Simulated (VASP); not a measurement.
# Ag in VASP: single point with LDA

Aim: the single point of Ag with LDA.

Everything below comes from runs of VASP 6.6.1. Logs are shortened: lines on timing, memory, paths and dates and some standing lists are left out, and cuts for length are marked.

## (1) The cell of the first run

The cell holds a sublattice, 1 atom: a = 4.416 Å, b = 4.416 Å, c = 4.416 Å, α = 90.00°, β = 90.00°, γ = 90.00°.

## (2) Single point, LDA

INCAR reads:

```
ALGO = Normal ; EDIFF = 1E-6
ENCUT = 400 ; GGA = CA
GGA_COMPAT = False ; ISIF = 2
ISMEAR = 0 ; LASPH = True
LCHARG = False ; LREAL = False
LWAVE = False ; NBANDS = 12
NELM = 120 ; PREC = Accurate
SIGMA = 0.1
```

KPOINTS reads:

```
k-points
0
Gamma
  8 8 8
```

POSCAR reads:

```
Ag
1.0
    4.4164950000      0.0000000000      0.0000000000
    0.0000000000      4.4164950000      0.0000000000
    0.0000000000      0.0000000000      4.4164950000
Ag
1
Direct
    0.0000000000      0.0000000000      0.0000000000
```

Potentials or basis: VASP PAW LDA potentials, release 64 (Ag).

Launch:

```
> cat potpaw_LDA.64/Ag/POTCAR > POTCAR
> mpirun -np 1 vasp_std > vasp.out
```

OUTCAR:

```text
EDIFF = 1E-6
   ENCUT = 400
   GGA = CA
   ISIF = 2
   ISMEAR = 0
   LASPH = True
   LREAL = False
   NELM = 120
   PREC = Accurate

 ion  position               nearest neighbor table
   1  0.000  0.000  0.000-

  LATTYP: Found a simple cubic cell.
 ALAT       =     4.4164950000

  Lattice vectors:

 A1 = (   4.4164950000,   0.0000000000,   0.0000000000)
 A2 = (   0.0000000000,   4.4164950000,   0.0000000000)
 A3 = (   0.0000000000,   0.0000000000,   4.4164950000)

Analysis of symmetry for initial positions (statically):
=====================================================================
 Subroutine PRICEL returns:
 Original cell was already a primitive cell.

 Routine SETGRP: Setting up the symmetry group for a
 simple cubic supercell.

 Subroutine GETGRP returns: Found 48 space group operations
 (whereof 48 operations were pure point group operations)
 out of a pool of 48 trial point group operations.

The static configuration has the point symmetry O_h .

Analysis of symmetry for dynamics (positions and initial velocities):
=====================================================================
 Subroutine PRICEL returns:
 Original cell was already a primitive cell.

 Routine SETGRP: Setting up the symmetry group for a
 simple cubic supercell.

 Subroutine GETGRP returns: Found 48 space group operations
 (whereof 48 operations were pure point group operations)
 out of a pool of 48 trial point group operations.

The dynamic configuration has the point symmetry O_h .

 Subroutine INISYM returns: Found 48 space group operations
 (whereof 48 operations are pure point group operations),
 and found     1 'primitive' translations

----------------------------------------------------------------------------------------

                                     Primitive cell

  volume of cell :      86.1456

  direct lattice vectors                    reciprocal lattice vectors
     4.416495000  0.000000000  0.000000000     0.226423895  0.000000000  0.000000000
     0.000000000  4.416495000  0.000000000     0.000000000  0.226423895  0.000000000
     0.000000000  0.000000000  4.416495000     0.000000000  0.000000000  0.226423895

  length of vectors
     4.416495000  4.416495000  4.416495000     0.226423895  0.226423895  0.226423895

  position of ions in fractional coordinates (direct lattice)
     0.000000000  0.000000000  0.000000000

  ion indices of the primitive-cell ions
   primitive index   ion index
                 1           1

----------------------------------------------------------------------------------------

 KPOINTS: k-points

Automatic generation of k-mesh.
 Grid dimensions read from file:
 generate k-points for:    8    8    8

 Generating k-lattice:

  Cartesian coordinates                     Fractional coordinates (reciprocal lattice)
     0.028302987  0.000000000  0.000000000     0.125000000  0.000000000  0.000000000
     0.000000000  0.028302987  0.000000000     0.000000000  0.125000000  0.000000000
     0.000000000  0.000000000  0.028302987     0.000000000  0.000000000  0.125000000

  Length of vectors
     0.028302987  0.028302987  0.028302987

  Shift w.r.t. Gamma in fractional coordinates (k-lattice)
     0.000000000  0.000000000  0.000000000

 Subroutine IBZKPT returns following result:
 ===========================================

 Found     35 irreducible k-points:

 Following reciprocal coordinates:
            Coordinates               Weight
  0.000000  0.000000  0.000000      1.000000
  0.125000  0.000000  0.000000      6.000000
  0.250000  0.000000  0.000000      6.000000
  0.375000  0.000000  0.000000      6.000000
  0.500000  0.000000  0.000000      3.000000
  0.125000  0.125000  0.000000     12.000000
[... 16 lines left out ...]
  0.375000  0.375000  0.125000     24.000000
  0.500000  0.375000  0.125000     24.000000
 [... further k-points ...]
   k-points           NKPTS =     35   k-points in BZ     NKDIM =     35   number of bands    NBANDS=     12
   number of dos      NEDOS =    301   number of ions     NIONS =      1
   total plane-waves  NPLWV =  27000
   dimension x,y,z NGX =    30 NGY =   30 NGZ =   30
   dimension x,y,z NGXF=    60 NGYF=   60 NGZF=   60
   ions per type =               1
   NGX,Y,Z   is equivalent  to a cutoff of  11.29, 11.29, 11.29 a.u.
   NGXF,Y,Z  is equivalent  to a cutoff of  22.59, 22.59, 22.59 a.u.
 SYSTEM =  unknown system
   PREC   = accura    normal or accurate (medium, high low for compatibility)
   ISTART =      0    job   : 0-new  1-cont  2-samecut
   ICHARG =      2    charge: 1-file 2-atom 10-const
   ISPIN  =      1    spin polarized calculation?
   LNONCOLLINEAR =      F non collinear calculations
   LSORBIT =      F    spin-orbit coupling
   LASPH  =      T    aspherical Exc in radial PAW
   ENCUT  =  400.0 eV  29.40 Ry    5.42 a.u.   7.20  7.20  7.20*2*pi/ulx,y,z
   NELM   =    120;   NELMIN=  2; NELMDL= -5     # of ELM steps
   EDIFF  = 0.1E-05   stopping-criterion for ELM
   LREAL  =      F    real-space projection
   EDIFFG = 0.1E-04   stopping-criterion for IOM
   NSW    =      0    number of steps for IOM
   IBRION =     -1    ionic relax: 0-MD 1-quasi-New 2-CG
   NFREE  =      0    steps in history (QN), initial steepest desc. (CG)
   ISIF   =      2    stress and relaxation
   ISYM   =      2    0-nonsym 1-usesym 2-fastsym
   POTIM  = 0.5000    time-step for ionic-motion
   TEBEG  =    0.0;   TEEND  =   0.0 temperature during run
   PSTRESS=    0.0 pullay stress
   NELECT =      11.0000    total number of electrons
   NUPDOWN=      -1.0000    fix difference up-down
   EMIN   =  10.00;   EMAX   =-10.00  energy-range for DOS
   EFERMI =   0.00;   METHOD = LEGACY
   ISMEAR =     0;   SIGMA  =   0.10  broadening in eV -4-tet -1-fermi 0-gaus
   EFERMI_NEDOS =   21; number of points for ismear=-14 and -15
   IALGO  =     38    algorithm
   IMIX   =      4    mixing-type and parameters
     AMIX     =   0.40;   BMIX     =  1.00
     AMIX_MAG =   1.60;   BMIX_MAG =  1.00
  volume/ion in A,a.u.               =      86.15       581.34
  Fermi-wavevector in a.u.,A,eV,Ry     =   0.824381  1.557854  9.246575  0.679604
  Thomas-Fermi vector in A             =   1.936056
   LORBIT       =      0    0 simple, 1 ext, 2 COOP (PROOUT), +10 PAW based schemes
   GGA     = CA    functional components
   LHFCALC =     F    Hartree Fock is set to
   AEXX    =    0.0000 exact exchange contribution
   IVDW    =     0    specifies the selected vdW correction
   LEPSILON=     F    determine dielectric tensor
   LRPA    =     F    only Hartree local field effects (RPA)
 non-spin polarized calculation
 Gauss-broadening in eV      SIGMA  =   0.10
  energy-cutoff  :      400.00
  volume of cell :       86.15
 maximum number of plane-waves:      1596
 NGX is ok and might be reduce to    30

 number of electron      11.0000013 magnetization

 Free energy of the ion-electron system (eV)
  ---------------------------------------------------
  ext. energy  EPLUGINS =         0.00000000
  ---------------------------------------------------
  free energy    TOTEN  =        -0.69283046 eV

  energy without entropy =       -0.68578250  energy(sigma->0) =       -0.68930648

 E-fermi :  -2.3647     XC(G=0):  -5.4195

 val. band max:       -2.3894849290   @ k =   0.3750   0.2500   0.1250
 cond. band min:      -2.2125090485   @ k =   0.5000   0.2500   0.0000
 fundamental gap:      0.1769758806
 Fermi energy:        -2.3647333802

 k-point     1 :       0.0000    0.0000    0.0000
  band No.  band energies     occupation
      1      -5.4210      2.00000
      2      -5.4210      2.00000
      3      -5.2505      2.00000
      4      -5.2505      2.00000
      5      -5.2505      2.00000
      6      -3.7687      2.00000
      7       4.0967      0.00000
      8       4.0967      0.00000
      9       4.0967      0.00000
     10       5.2359      0.00000
     11       6.3761      0.00000
     12       6.3761      0.00000

 k-point     2 :       0.1250    0.0000    0.0000
  band No.  band energies     occupation
      1      -5.4194      2.00000
      2      -5.4031      2.00000
      3      -5.2575      2.00000
      4      -5.2575      2.00000
      5      -5.2498      2.00000
      6      -3.6614      2.00000
      7       2.9306      0.00000
      8       4.2061      0.00000
      9       4.2061      0.00000
     10       5.6243      0.00000
     11       6.4771      0.00000
     12       7.4669      0.00000

 k-point     3 :       0.2500    0.0000    0.0000
  band No.  band energies     occupation
      1      -5.4153      2.00000
      2      -5.3622      2.00000
      3      -5.2744      2.00000
      4      -5.2744      2.00000
      5      -5.2484      2.00000
      6      -3.3466      2.00000
      7       1.4307      0.00000
      8       4.5057      0.00000
      9       4.5057      0.00000
     10       6.0000      0.00000
     11       6.7816      0.00000
     12       9.1539      0.00000
[... 286 lines left out ...]
 k-point    23 :       0.3750    0.3750    0.1250
  band No.  band energies     occupation
      1      -5.3516      2.00000
      2      -5.3425      2.00000
      3      -5.2964      2.00000
      4      -5.2955      2.00000
      5      -5.2347      2.00000
      6      -1.9586      0.00000
      7       1.2039      0.00000
      8       1.2242      0.00000
      9       4.3395      0.00000
     10       4.6428      0.00000
     11       7.6055      0.00000
     12       8.0151      0.00000

 k-point    24 :       0.5000    0.3750    0.1250
  band No.  band energies     occupation
      1      -5.3613      2.00000
      2      -5.3389      2.00000
      3      -5.3030      2.00000
      4      -5.2949      2.00000
      5      -5.2167      2.00000
      6      -1.6901      0.00000
      7       0.6814      0.00000
      8       1.4740      0.00000
      9       3.8658      0.00000
     10       4.8639      0.00000
     11       7.3774      0.00000
     12       8.1665      0.00000

 [... further k-points ...]

------------------------ aborting loop because EDIFF is reached ----------------------------------------

  FORCE on cell =-STRESS in cart. coord.  units (eV):
  Direction    XX          YY          ZZ          XY          YZ          ZX
  --------------------------------------------------------------------------------------
  -------------------------------------------------------------------------------------
  Total       -1.1218554     -1.1218554     -1.1218554     -0.0000000     -0.0000000      0.0000000
  in kB      -20.8648002    -20.8648002    -20.8648002     -0.0000000     -0.0000000      0.0000000
  external PRESSURE =     -20.8648002 kB  Pullay stress =       0.0000000 kB

 VOLUME and BASIS-vectors are now :
 -----------------------------------------------------------------------------
  energy-cutoff  :      400.00
  volume of cell :       86.15
      direct lattice vectors                 reciprocal lattice vectors
     4.416495000  0.000000000  0.000000000     0.226423895  0.000000000  0.000000000
     0.000000000  4.416495000  0.000000000     0.000000000  0.226423895  0.000000000
     0.000000000  0.000000000  4.416495000     0.000000000  0.000000000  0.226423895

 POSITION                                       TOTAL-FORCE (eV/Angst)
 -----------------------------------------------------------------------------------
      0.00000      0.00000      0.00000         0.000000      0.000000      0.000000
 -----------------------------------------------------------------------------------
    total drift:                                0.000000      0.000000     -0.000000

  FREE ENERGIE OF THE ION-ELECTRON SYSTEM (eV)
  ---------------------------------------------------
  free  energy   TOTEN  =        -0.6928304646 eV

  energy  without entropy=       -0.6857824996  energy(sigma->0) =       -0.68930648
```

It took 12 s on 1 thread of Intel Xeon 8481C, shared host; peak memory 0.15 GiB.

What came out:

| Quantity | Value |
| --- | --- |
| Free energy | -0.6928 eV |
| Pressure | -2.1 GPa |
| Band gap on the k mesh | zero (an odd number of electrons rules out a gap without spin polarisation) |

Levels at points of the mesh, in eV from the Fermi level:
```csv
k point,band 2,band 3,band 4,band 5,band 6,band 7,band 8,band 9,band 10,band 11
"(0.00, 0.00, 0.00)",-3.06,-2.89,-2.89,-2.89,-1.40,6.46,6.46,6.46,7.60,8.74
"(0.50, 0.00, 0.00)",-2.94,-2.93,-2.93,-2.88,-0.24,2.04,7.45,7.45,9.64,9.74
"(0.50, 0.50, 0.00)",-2.99,-2.93,-2.93,-2.83,0.84,3.19,3.19,5.64,8.37,11.46
"(0.50, 0.50, 0.50)",-3.00,-3.00,-2.83,-2.83,1.90,4.24,4.24,4.24,7.22,7.22
```

The gap in the log of VASP goes by the Fermi energy; the results here count the filled bands.